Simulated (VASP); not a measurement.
The system is PbS.

```xyz
2
Lattice="0.0000 2.9657 2.9657 2.9657 0.0000 2.9657 2.9657 2.9657 0.0000" Properties=species:S:1:pos:R:3 pbc="T T T"
Pb    0.0000    0.0000    0.0000
S     2.9657    2.9657    2.9657
```

- Program: VASP 6.6.1
- Task: relaxation of cell and atoms
- Functional: LDA
- Potentials or basis: VASP PAW LDA potentials, release 64 (Pb_d, S)
- Cutoff: 500 eV
- k mesh: 6 × 6 × 6
- Occupations: fermi-dirac, width 0.02 eV
- Spin: no spin polarisation

At the start: pressure -2.6 GPa; volume 26.09 Å³/atom.

Question: How do energy, volume and symmetry change on relaxing?

Answer: Over 3 steps the energy falls by 9.4 meV/atom and the volume is 24.92 Å³/atom (-4.5 %); space group Fm-3m (No. 225, to 0.1 Å) before and after.

Step by step:
```tsv
step	energy change (eV)	largest force (eV/Å)	pressure (GPa)	volume (Å³)
1	0.0000	0.0000	-2.57	52.17
2	-0.0166	0.0000	0.89	49.07
3	-0.0188	0.0000	0.01	49.85
```

Final structure:
```yaml
crystal:
  lattice:
    - [0.00000, 2.92106, 2.92106]
    - [2.92106, 0.00000, 2.92106]
    - [2.92106, 2.92106, 0.00000]
  atoms:
    - { symbol: Pb, position: [0.00000, 0.00000, 0.00000] }
    - { symbol: S, position: [0.50000, 0.50000, 0.50000] }
```

Run time: the LDA cell relaxation behind this (2 atoms in its input) needed 16 s on one MPI rank of Intel Xeon 8481C. Launch command: `mpirun -np 1 vasp_std > vasp.out`. The host was shared with other jobs.
